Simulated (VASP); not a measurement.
Crystal: PC.

```
CELL_PARAMETERS angstrom
2.98465 0.00000 0.00000
-1.49233 2.58478 0.00000
0.00000 0.00000 7.27963
ATOMIC_POSITIONS crystal
P 0.66667 0.33333 0.76540
P 0.33333 0.66667 0.23460
C 0.00000 0.00000 0.11100
C 0.00000 0.00000 0.88900
```

* Program: VASP 6.6.1
* Task: relaxation of cell and atoms
* Functional: PBE
* Potentials or basis: VASP PAW PBE potentials, release 64 (P, C)
* Cutoff: 600 eV
* k mesh: 7 × 7 × 3
* Occupations: gaussian, width 0.2 eV
* Spin: no spin polarisation

At the start: pressure -12.3 GPa; volume 14.04 Å³/atom.

Where does the relaxation end?

Over 21 steps the energy falls by 67.9 meV/atom and the volume is 14.05 Å³/atom (+0.1 %); space group P-3m1 (No. 164, to 0.1 Å) before and after.

Step by step:
```tsv
step	energy change (eV)	largest force (eV/Å)	pressure (GPa)	volume (Å³)
1	0.0000	1.4389	-12.32	56.16
2	0.0673	2.2746	17.53	47.83
3	-0.2431	0.3412	-0.83	51.97
4	-0.2433	0.3276	-0.51	51.88
5	-0.2469	0.3841	0.61	51.42
6	-0.2504	0.1028	0.14	51.61
7	-0.2518	0.1146	0.33	51.62
8	-0.2518	0.1102	0.31	51.62
9	-0.2537	0.0989	0.41	51.76
10	-0.2582	0.0925	0.71	52.21
11	-0.2627	0.1845	1.39	53.09
12	-0.2638	0.1542	1.21	53.24
13	-0.2663	0.0640	0.69	53.66
14	-0.2683	0.1127	-0.30	54.51
15	-0.2688	0.1062	-0.35	54.68
16	-0.2696	0.0850	-0.51	55.16
17	-0.2695	0.2508	-0.76	56.14
18	-0.2699	0.1306	-0.60	55.54
19	-0.2705	0.1190	-0.42	55.68
20	-0.2715	0.0835	0.09	56.08
21	-0.2715	0.0793	0.24	56.20
```

Final structure:
```cif
data_structure
_symmetry_space_group_name_H-M 'P 1'
_symmetry_Int_Tables_number 1
_cell_length_a 2.9020
_cell_length_b 2.9020
_cell_length_c 7.7055
_cell_angle_alpha 90.000
_cell_angle_beta 90.000
_cell_angle_gamma 120.000
_cell_volume 56.20
loop_
_atom_site_label
_atom_site_type_symbol
_atom_site_fract_x
_atom_site_fract_y
_atom_site_fract_z
_atom_site_occupancy
P1 P 0.66667 0.33333 0.78902 1
P2 P 0.33333 0.66667 0.21098 1
C1 C 0.00000 0.00000 0.09912 1
C2 C 0.00000 0.00000 0.90088 1
```

Caveat: this functional lacks dispersion, which binds layers or chains, so the pressure and a relaxed spacing across them are unreliable; the relaxation stopped at a loose force limit of 0.08 eV/Å, so its end isn't a converged minimum.

The PBE cell relaxation behind this (4 atoms in its input) took 2.3 min of wall time on one MPI rank of Intel Xeon 8481C. Launch command: `mpirun -np 1 vasp_std > vasp.out`. The host was shared with other jobs, which can slow a run.
